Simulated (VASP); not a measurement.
# SnS2 in VASP: notebook, part 2 of 2

VASP 6.6.1. Earlier steps stand in the parts before.

### Step 3. Single point, PBE+D3(BJ)

This run uses another cell than the first one.

Contents of INCAR:

```
PREC     = Accurate       # precision mode
ENCUT    = 400            # plane-wave cutoff, eV
EDIFF    = 1E-6           # SCF threshold, eV
ISMEAR   = 0              # smearing method
SIGMA    = 0.1            # smearing width, eV
LREAL    = F              # projectors in reciprocal space
LASPH    = T              # aspherical terms in the spheres
NELM     = 120            # most SCF steps
ALGO     = Normal         # electronic algorithm
ISIF     = 2              # what is computed and relaxed
LWAVE    = F              # write WAVECAR
LCHARG   = T              # write CHGCAR
LDIPOL   = T            
IDIPOL   = 3            
DIPOL    = 0.5 0.5 0.500
GGA      = PE             # functional
IVDW     = 12             # dispersion correction
LELF     = T              # ELF
LVHAR    = T            
LVACPOTAV= T            
NBANDS   = 20             # bands
GGA_COMPAT= F            
NELMDL   = -8
```

Contents of KPOINTS:

```
Automatic mesh
0
Gamma
  9 9 1
```

Contents of POSCAR:

```
SnS2
1.0
    3.6642553782      0.0000000000      0.0000000000
   -1.8321276891      3.1733382434      0.0000000000
    0.0000000000      0.0000000000     32.0000000000
Sn S
1 2
Direct
    0.0000000000      0.0000000000      0.5000000000
    0.3333333333      0.6666666667      0.5463795872
    0.6666666667      0.3333333333      0.4536204128
```

Potentials or basis: VASP PAW PBE potentials, release 64 (Sn_d, S).

On the command line:

```bash
> cat potpaw_PBE.64/Sn_d/POTCAR potpaw_PBE.64/S/POTCAR > POTCAR
> mpirun -np 1 vasp_std > vasp.out
```

OUTCAR:

```text
PREC = Accurate
   ENCUT = 400
   EDIFF = 1E-6
   ISMEAR = 0
   LREAL = F
   LASPH = T
   NELM = 120
   ISIF = 2
   GGA = PE
   IVDW = 12
   NELMDL = -8
 IVDW          = 12

 ion  position               nearest neighbor table
   1  0.000  0.000  0.500-   2 2.58   3 2.58   2 2.58   3 2.58   3 2.58   2 2.58
   2  0.333  0.667  0.546-   1 2.58   1 2.58   1 2.58
   3  0.667  0.333  0.454-   1 2.58   1 2.58   1 2.58

  LATTYP: Found a hexagonal cell.
 ALAT       =     3.6642553782
 C/A-ratio  =     8.7330157691

  Lattice vectors:

 A1 = (   3.6642553782,   0.0000000000,   0.0000000000)
 A2 = (  -1.8321276891,   3.1733382434,   0.0000000000)
 A3 = (   0.0000000000,   0.0000000000,  32.0000000000)

Analysis of symmetry for initial positions (statically):
=====================================================================
 Subroutine PRICEL returns:
 Original cell was already a primitive cell.

 Routine SETGRP: Setting up the symmetry group for a
 hexagonal supercell.

 Subroutine GETGRP returns: Found 12 space group operations
 (whereof 12 operations were pure point group operations)
 out of a pool of 24 trial point group operations.

The static configuration has the point symmetry D_3d.

Analysis of symmetry for dynamics (positions and initial velocities):
=====================================================================
 Subroutine PRICEL returns:
 Original cell was already a primitive cell.

 Routine SETGRP: Setting up the symmetry group for a
 hexagonal supercell.

 Subroutine GETGRP returns: Found 12 space group operations
 (whereof 12 operations were pure point group operations)
 out of a pool of 24 trial point group operations.

The dynamic configuration has the point symmetry D_3d.

 Subroutine INISYM returns: Found 12 space group operations
 (whereof 12 operations are pure point group operations),
 and found     1 'primitive' translations

[... 105 lines left out ...]
  Fermi-wavevector in a.u.,A,eV,Ry     =   0.674293  1.274229  6.186173  0.454671
  Thomas-Fermi vector in A             =   1.750968
   LORBIT       =      0    0 simple, 1 ext, 2 COOP (PROOUT), +10 PAW based schemes
   GGA     = PE    functional components
   LHFCALC =     F    Hartree Fock is set to
   AEXX    =    0.0000 exact exchange contribution
   IVDW    =    12    specifies the selected vdW correction
   LEPSILON=     F    determine dielectric tensor
   LRPA    =     F    only Hartree local field effects (RPA)
 non-spin polarized calculation
 Gauss-broadening in eV      SIGMA  =   0.10
  energy-cutoff  :      400.00
  volume of cell :      372.09
 maximum number of plane-waves:      6816
 NGX is ok and might be reduce to    24
   NGX = 11   NGY = 11   NGZ =105

 number of electron      26.0000006 magnetization

 dipolmoment           0.000000      0.000000     -0.000000 electrons x Angstroem

 Free energy of the ion-electron system (eV)
  ---------------------------------------------------
  ext. energy  EPLUGINS =         0.00000000
  ---------------------------------------------------
  free energy    TOTEN  =       -13.20655132 eV

  energy without entropy =      -13.20655132  energy(sigma->0) =      -13.20655132

 E-fermi :  -4.2362     XC(G=0):  -2.0936

 val. band max:       -4.6934527662   @ k =   0.1111   0.0000   0.0000
 cond. band min:      -3.0592383492   @ k =   0.4444   0.0000   0.0000
 fundamental gap:      1.6342144169
 Fermi energy:        -4.2361708792

 k-point     1 :       0.0000    0.0000    0.0000
  band No.  band energies     occupation
      1     -25.4619      2.00000
      2     -25.4619      2.00000
      3     -25.4202      2.00000
      4     -25.3955      2.00000
      5     -25.3955      2.00000
      6     -18.0973      2.00000
[... 265 lines left out ...]
     19       4.5681      0.00000
     20       4.5681      0.00000

------------------------ aborting loop because EDIFF is reached ----------------------------------------

 vacuum level on the upper side and lower side of the slab       (xc-potential included)        -0.115        -0.115

 Edisp (eV)   -0.69591

 E8    (eV) :    -0.3053

  FORCE on cell =-STRESS in cart. coord.  units (eV):
  Direction    XX          YY          ZZ          XY          YZ          ZX
  --------------------------------------------------------------------------------------
  -------------------------------------------------------------------------------------
  Total      -0.05109    -0.05109    -0.04215     0.00000     0.00000     0.00000
  in kB      -0.21998    -0.21998    -0.18150     0.00000     0.00000     0.00000
  external pressure =       -0.21 kB  Pullay stress =        0.00 kB

 VOLUME and BASIS-vectors are now :
 -----------------------------------------------------------------------------
  energy-cutoff  :      400.00
  volume of cell :      372.09
      direct lattice vectors                 reciprocal lattice vectors
     3.664255378  0.000000000  0.000000000     0.272906743  0.157562781  0.000000000
    -1.832127689  3.173338243  0.000000000     0.000000000  0.315125563  0.000000000
     0.000000000  0.000000000 32.000000000     0.000000000  0.000000000  0.031250000

 POSITION                                       TOTAL-FORCE (eV/Angst)
 -----------------------------------------------------------------------------------
      0.00000      0.00000     16.00000         0.000000      0.000000      0.000000
     -0.00000      2.11556     17.48415        -0.000000     -0.000000     -0.004764
      1.83213      1.05778     14.51585         0.000000      0.000000      0.004764
 -----------------------------------------------------------------------------------
    total drift:                               -0.000000      0.000000      0.000000

  FREE ENERGIE OF THE ION-ELECTRON SYSTEM (eV)
  ---------------------------------------------------
  free  energy   TOTEN  =       -13.9024608340 eV

  energy  without entropy=      -13.9024608340  energy(sigma->0) =      -13.90246083

 vacuum level on the upper side and lower side of the slab         2.058         2.058
```

stdout:

```text
POSCAR found type information on POSCAR SnS
 POSCAR found :  2 types and       3 ions
 scaLAPACK will be used
 LDA part: xc-table for (Slater+PW92), standard interpolation
 POSCAR, INCAR and KPOINTS ok, starting setup
 FFT: planning ... GRIDC
 FFT: planning ... GRID_SOFT
 FFT: planning ... GRID
 WAVECAR not read
 entering main loop
```

Run time: 2.5 min. Hardware: 1 thread of Intel Xeon 8259CL, shared host; peak memory 0.36 GiB.

Results:

```yaml
Free_energy: -13.9025 eV
Largest_force: 0.005 eV/Å
Band_gap_on_the_k_mesh: 1.63 eV (least direct gap 1.88 eV)
Dispersion_energy_per_atom: -0.232 eV
Ionisation_potential_of_the_upper_face: 6.75 eV
```

Forces on the atoms (eV/Å):
```
Sn   0.000  0.000  0.000
S    0.000  0.000 -0.005
S    0.000  0.000  0.005
```

Levels at points of the mesh, in eV from the valence-band top:
```csv
k point,band 11,band 12,band 13,band 14,band 15,band 16
"(0.00, 0.00, 0.00)",-0.46,-0.09,-0.09,2.45,3.87,5.48
```

Caveat: spin-orbit coupling is left out, which moves the levels of the heavy elements.

### Step 4. Single point, PBE+D3(BJ)

This run uses another cell than the first one.

Contents of INCAR:

```
ALGO = Normal ; DIPOL = 0.5 0.5 0.500
EDIFF = 1E-6 ; ENCUT = 400
GGA = PE ; GGA_COMPAT = F
IDIPOL = 3 ; ISIF = 2
ISMEAR = 0 ; IVDW = 12
LASPH = T ; LCHARG = F
LDIPOL = T ; LREAL = F
LWAVE = F ; NBANDS = 20
NELM = 120 ; NELMDL = -8
PREC = Accurate ; SIGMA = 0.02
```

Contents of KPOINTS:

```
k-points
0
Gamma
  9 9 1
```

POSCAR is that of step 3.

On the command line:

```bash
> cat potpaw_PBE.64/Sn_d/POTCAR potpaw_PBE.64/S/POTCAR > POTCAR
> mpirun -np 1 vasp_std > vasp.out
```

Run time: 2.3 min. Hardware: 1 thread of Intel Xeon 8259CL, shared host; peak memory 0.37 GiB.

It converged, with:

| Quantity | Value |
| --- | --- |
| Free energy | -13.9025 eV |
| Largest force | 0.005 eV/Å |
| Band gap on the k mesh | 1.63 eV (least direct gap 1.88 eV) |
| Dispersion energy per atom | -0.232 eV |

Forces in eV/Å, atoms in the order of the input:
```
Sn   0.000  0.000  0.000
S    0.000  0.000 -0.005
S    0.000  0.000  0.005
```

Levels at points of the mesh, in eV from the valence-band top:
| k point | band 11 | band 12 | band 13 | band 14 | band 15 | band 16 |
| --- | --- | --- | --- | --- | --- | --- |
| (0.00, 0.00, 0.00) | -0.46 | -0.09 | -0.09 | 2.45 | 3.87 | 5.48 |

Caveat: spin-orbit coupling is left out, which moves the levels of the heavy elements.

### Step 5. Overview

```tsv
cell	smearing	gap on the mesh (eV)
a = 3.319, b = 3.319, c = 32.000 Å, angles 90.0, 90.0, 120.0°, 3 atoms, atomic positions A	gaussian 0.1 eV	1.95
a = 3.664, b = 3.664, c = 32.000 Å, angles 90.0, 90.0, 120.0°, 3 atoms, atomic positions B	gaussian 0.1 eV	1.63
a = 3.664, b = 3.664, c = 32.000 Å, angles 90.0, 90.0, 120.0°, 3 atoms, atomic positions B	gaussian 0.02 eV	1.63
```

Alike in all rows: task single point; level PBE+D3(BJ); potentials or basis VASP PAW PBE potentials, release 64 (Sn_d, S); no spin polarisation; k mesh 9 × 9 × 1; cutoff (eV) 400.

Caveats: spin-orbit coupling is left out, which moves the levels of the heavy elements.

Total energies depend on the potentials used, so only differences within one code and one set of settings carry meaning.
